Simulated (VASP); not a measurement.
Input of a VASP 6.6.1 run:

Contents of INCAR:

```
SYSTEM = Ga3SiCN3
PREC = Accurate ; ENCUT = 520
EDIFF = 1E-6 ; ISMEAR = -1
SIGMA = 0.05 ; LREAL = Auto
LASPH = .TRUE. ; NELM = 120
ALGO = Normal ; ISIF = 2
LWAVE = .FALSE. ; LCHARG = .FALSE.
GGA = PS ; NBANDS = 146
GGA_COMPAT = .FALSE.
```

The input KPOINTS:

```
regular mesh
0
G
  4 6 1
  0 0 0
```

File POSCAR:

```
Ga3SiCN3
1.0
    0.0000000000      0.0000000000      5.2227060000
    3.1827460000      0.0000000000      0.0000000000
    0.0000000000     21.7407424194      0.0000000000
Si Ga C N
4 12 4 12
Direct
    0.9779180000      0.0000000000      0.0784200000
    0.9850970000      0.5000000000      0.1984560000
    0.4850980000      0.5000000000      0.0366530000
    0.4779170000      0.0000000000      0.1566900000
    0.0087430000      0.0000000000      0.3215480000
    0.0091050000      0.5000000000      0.4483320000
    0.0087890000      0.0000000000      0.5750300000
    0.0086060000      0.5000000000      0.7015590000
    0.0080140000      0.0000000000      0.8280210000
    0.9967880000      0.5000000000      0.9562810000
    0.4967850000      0.5000000000      0.2788280000
    0.5080080000      0.0000000000      0.4070900000
    0.5086010000      0.5000000000      0.5335530000
    0.5087900000      0.0000000000      0.6600810000
    0.5091100000      0.5000000000      0.7867790000
    0.5087500000      0.0000000000      0.9135620000
    0.3523880000      0.0000000000      0.0738700000
    0.3503500000      0.5000000000      0.1940140000
    0.8503520000      0.5000000000      0.0410960000
    0.8523860000      0.0000000000      0.1612400000
    0.3834490000      0.0000000000      0.3235670000
    0.3840720000      0.5000000000      0.4493640000
    0.3840820000      0.0000000000      0.5757150000
    0.3840770000      0.5000000000      0.7023620000
    0.3837830000      0.0000000000      0.8293880000
    0.3827390000      0.5000000000      0.9574140000
    0.8827380000      0.5000000000      0.2776950000
    0.8837780000      0.0000000000      0.4057230000
    0.8840720000      0.5000000000      0.5327500000
    0.8840830000      0.0000000000      0.6593970000
    0.8840770000      0.5000000000      0.7857480000
    0.8834530000      0.0000000000      0.9115440000
```

Potentials or basis: VASP PAW PBE potentials, release 64 (Si, Ga_d, C, N).

Command:

```console
$ cat potpaw_PBE.64/Si/POTCAR potpaw_PBE.64/Ga_d/POTCAR potpaw_PBE.64/C/POTCAR potpaw_PBE.64/N/POTCAR > POTCAR
$ mpirun -np 1 vasp_std > vasp.out
```

Problem. Predict the band gap on the k mesh.

Solution. 1.75 eV.

Problem. Predict the pressure.

Solution. -3.7 GPa.

Problem. Predict the largest force.

Solution. 0.028 eV/Å.

Stress tensor (GPa, compression positive):
```
-4.48  0.00  0.00
 0.00 -0.10  0.00
 0.00  0.00 -6.40
```

Caveat: the PAW data sets were made with another functional, which shifts forces and pressure a little.

Timing: the PBEsol single point behind this (32 atoms in its input) needed 27 min of wall time on one MPI rank of Intel Xeon 8259CL. The host was shared with other jobs, which can slow a run.
